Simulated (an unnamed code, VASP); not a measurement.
# Two plane-wave programs on TaF3

INCAR

```
SYSTEM = TaF3
PREC = Accurate
ENCUT = 600
EDIFF = 1E-6
ISMEAR = 0
SIGMA = 0.05
LREAL = .FALSE.
LASPH = .TRUE.
NELM = 200
ALGO = Normal
ISIF = 2
LWAVE = .FALSE.
LCHARG = .TRUE.
ISPIN = 2
MAGMOM = 0 -0.85 0.01 0.01 -0.03 -0.06 -0.06 -0.03
LORBIT = 11
LMAXMIX = 4
LDAU = .TRUE.
LDAUTYPE = 2
LDAUL = 2 -1
LDAUU = 8 0
LDAUJ = 0 0
LDAUPRINT = 1
GGA = PE
LELF = .TRUE.
LVHAR = .TRUE.
NBANDS = 46
GGA_COMPAT = .FALSE.
```

KPOINTS

```
Automatic mesh
0
G
  5 5 3
  0 0 0
```

File POSCAR:

```
TaF3
1.0
    3.9012005900      0.0000000000      0.0000000000
    0.0000000000      3.9012005900      0.0000000000
    0.0000000000      0.0000000000      7.8024011800
Ta F
2 6
Direct
    0.0000000000      0.0000000000      0.0000000000
    0.0000000000      0.0000000000      0.5000000000
    0.5000000000      0.0000000000      0.0000000000
    0.0000000000      0.5000000000      0.0000000000
    0.0000000000      0.0000000000      0.2500000000
    0.5000000000      0.0000000000      0.5000000000
    0.0000000000      0.5000000000      0.5000000000
    0.0000000000      0.0000000000      0.7500000000
```

Input for the unnamed code:

```yaml
crystal:
  lattice:
    - [3.90120059, 0.0, 0.0]
    - [0.0, 3.90120059, 0.0]
    - [0.0, 0.0, 7.80240118]
  atoms:
    - { symbol: Ta, position: [0.0, 0.0, 0.0], spin: 0.3 }
    - { symbol: F, position: [0.5, 0.0, 0.0] }
    - { symbol: F, position: [0.0, 0.5, 0.0] }
    - { symbol: F, position: [0.0, 0.0, 0.25] }
    - { symbol: Ta, position: [0.0, 0.0, 0.5], spin: -0.3 }
    - { symbol: F, position: [0.5, 0.0, 0.5] }
    - { symbol: F, position: [0.0, 0.5, 0.5] }
    - { symbol: F, position: [0.0, 0.0, 0.75] }
basis:
  ecutwfc: 420
  ecutrho_ratio: 4
kpoints:
  mp_grid: { grid: [5, 5, 3] }
hamiltonian:
  xc: pbe
  hubbard:
    sites:
      - { site: 0, l: d, u_eff: 8.0, starting_ns: [{ spin: up, occupation_matrix: s0up }, { spin: down, occupation_matrix: s0down }] }
      - { site: 4, l: d, u_eff: 8.0, starting_ns: [{ spin: up, occupation_matrix: s4up }, { spin: down, occupation_matrix: s4down }] }
    occupation_matrices:
      s0up:
        matrix:
          - [0.02, 0.0, 0.0, 0.0, 0.0]
          - [0.0, 0.02, 0.0, 0.0, 0.0]
          - [0.0, 0.0, 0.495, -0.475, 0.0]
          - [0.0, 0.0, -0.475, 0.495, 0.0]
          - [0.0, 0.0, 0.0, 0.0, 0.02]
      s0down:
        matrix:
          - [0.02, 0.0, 0.0, 0.0, 0.0]
          - [0.0, 0.02, 0.0, 0.0, 0.0]
          - [0.0, 0.0, 0.02, 0.0, 0.0]
          - [0.0, 0.0, 0.0, 0.25587, -0.41042]
          - [0.0, 0.0, 0.0, -0.41042, 0.73413]
      s4up:
        matrix:
          - [0.73413, 0.0, 0.0, -0.41042, 0.0]
          - [0.0, 0.02, 0.0, 0.0, 0.0]
          - [0.0, 0.0, 0.02, 0.0, 0.0]
          - [-0.41042, 0.0, 0.0, 0.25587, 0.0]
          - [0.0, 0.0, 0.0, 0.0, 0.02]
      s4down:
        matrix:
          - [0.02, 0.0, 0.0, 0.0, 0.0]
          - [0.0, 0.02, 0.0, 0.0, 0.0]
          - [0.0, 0.0, 0.02, 0.0, 0.0]
          - [0.0, 0.0, 0.0, 0.25587, 0.41042]
          - [0.0, 0.0, 0.0, 0.41042, 0.73413]
    ns_hold: { iters: 12 }
scf:
  occupations: { method: gaussian, width: 0.05 }
  lower_state_search: "off"
  max_iter: 150
output:
  forces: true
  stress: true
  eigenvalues: true
  populations: true
  hubbard: { sites: [{ site: 0, l: d }, { site: 4, l: d }] }
magnetization:
  spin_polarized: true
```

Alike in both runs: task single point; functional PBE; k mesh 5 × 5 × 3; occupations gaussian, width 0.05 eV; collinear spin; Hubbard terms Ta d U = 8.0 eV.

|  | VASP | unnamed code |
| --- | --- | --- |
| version | VASP 6.6.1 | unnamed code |
| potentials or method | VASP PAW PBE potentials, release 64 (Ta_pv, F) | scalar-relativistic, plane waves, PAW |
| plane-wave cutoff (eV) | 600 | 420 |
| valence electrons in the cell | 64 | 68 |

|  | VASP | unnamed code | unnamed code less VASP |
| --- | --- | --- | --- |
| net moment per atom (μB) | 0.01 | 0.25 | +0.243 |
| size of the moment on the site where the two differ most (μB) | 1.65 | 0.00 | -1.649 |

The net moments are unlike, so the other rows may belong to different states. Site moments also hang on the region over which each program counts them. The programs project onto different local orbitals, so the same U acts differently, and such runs can settle in different states. VASP's potentials hold 64 valence electrons a cell and the unnamed code's 68, so a difference there can come from the potentials and not from the codes. The unnamed code's warnings: seeded moment not kept, specified occupation not kept, symmetry narrowed by occupation matrices.

Spin-orbit coupling is off throughout.

Run times:

- unnamed code: 5.9 min of wall time on 4 threads of an Arm Neoverse V1, started by `dft run input.yaml --threads 4 --pin off --max-ram 6144MiB --backend cpu --events-out ev --progress --plain --runs-dir out`.

Each time is that of a single run on a shared host, so it is rough. A time includes anything else that the run computed. The unnamed code was a development build. These times show the scale of the cost.
